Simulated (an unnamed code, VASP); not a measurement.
## Two plane-wave programs on ZnO

INCAR

```
SYSTEM = ZnO
PREC = Accurate
ENCUT = 1340
EDIFF = 1E-6
ISMEAR = -1
SIGMA = 0.05
LREAL = .FALSE.
LASPH = .TRUE.
NELM = 120
ALGO = Normal
ISIF = 2
LWAVE = .FALSE.
LCHARG = .TRUE.
GGA = B5
ALDAX = 1.0
AGGAX = 1.0
AGGAC = 1.0
ALDAC = 0.0
LELF = .TRUE.
LVHAR = .TRUE.
NBANDS = 26
GGA_COMPAT = .FALSE.
```

Contents of KPOINTS:

```
Automatic mesh
0
G
  9 9 5
  0 0 0
```

POSCAR

```
ZnO
1.0
    3.2493080000      0.0000000000      0.0000000000
   -1.6246540000      2.8139832727      0.0000000000
    0.0000000000      0.0000000000      5.2057090000
Zn O
2 2
Direct
    0.6666666667      0.3333333333      0.0000000000
    0.3333333333      0.6666666667      0.5000000000
    0.3333333333      0.6666666667      0.8790100000
    0.6666666667      0.3333333333      0.3790100000
```

input.yaml

```yaml
crystal:
  lattice:
    - [3.249308, 0.0, 0.0]
    - [-1.624654, 2.8139832727, 0.0]
    - [0.0, 0.0, 5.205709]
  atoms:
    - { symbol: Zn, position: [0.6666666667, 0.3333333333, 0.0] }
    - { symbol: Zn, position: [0.3333333333, 0.6666666667, 0.5] }
    - { symbol: O, position: [0.3333333333, 0.6666666667, 0.87901] }
    - { symbol: O, position: [0.6666666667, 0.3333333333, 0.37901] }
hamiltonian:
  xc: blyp
  pseudopotentials: { kind: paw }
kpoints:
  mp_grid: { grid: [9, 9, 5] }
  band_path:
    path:
      - [[0.0, 0.0, 0.0], [0.5, 0.0, 0.0], [0.3333333333, 0.3333333333, 0.0], [0.0, 0.0, 0.0], [0.0, 0.0, 0.5], [0.5, 0.0, 0.5], [0.3333333333, 0.3333333333, 0.5], [0.0, 0.0, 0.5]]
      - [[0.5, 0.0, 0.5], [0.5, 0.0, 0.0]]
      - [[0.3333333333, 0.3333333333, 0.0], [0.3333333333, 0.3333333333, 0.5]]
    npoints: 14
scf:
  occupations: { method: fermi_dirac, width: 0.05 }
  n_extra_bands: 10
output:
  forces: true
  stress: true
  eigenvalues: true
  fatbands: false
  write_density: true
  write_potential: true
  elf: true
  volumetric_format: npy
```

Alike in both runs: functional BLYP; k mesh 9 × 9 × 5; occupations fermi-dirac, width 0.05 eV; no spin polarisation.

|  | VASP | unnamed code |
| --- | --- | --- |
| version | VASP 6.6.1 | unnamed code |
| potentials or method | VASP PAW PBE potentials, release 64 (Zn, O_h) | unnamed-code PAW |
| plane-wave cutoff (eV) | 1340 | 420 |
| valence electrons in the cell | 36 | 36 |
| task | single point | band structure |

```tsv
	VASP	unnamed code	unnamed code less VASP
gap on the k mesh at the Fermi level (eV)	0.97	0.96	-0.010
least direct gap on the mesh (eV)	0.97	0.96	-0.010
pressure (GPa)	10.3	9.4	-0.84
traceless stress, the component that is largest in VASP (GPa)	1.35	1.32	-0.033
rms of the force components (eV/Å)	0.043	0.040	-0.0025
```

VASP's potentials were made for PBE, not for BLYP. Atom by atom the forces differ by 0.002 eV/Å (rms over components).

How long it took:

|  | VASP | unnamed code |
| --- | --- | --- |
| wall time | not given | 3 s |
| run on | 1 core | 2 threads |
| processor | Intel Xeon 6975P-C (Granite Rapids) | Intel Xeon 6975P-C (Granite Rapids) |
| launch command | `mpirun -np 1 vasp_std > vasp.out` | `dft run input.yaml --threads 2 --pin off --max-ram 5120MiB --backend cpu --events-out ev --progress --plain --runs-dir out` |

Each run was timed once on a shared host, so it is rough. A time includes anything else that the run computed. The unnamed code was a development build.
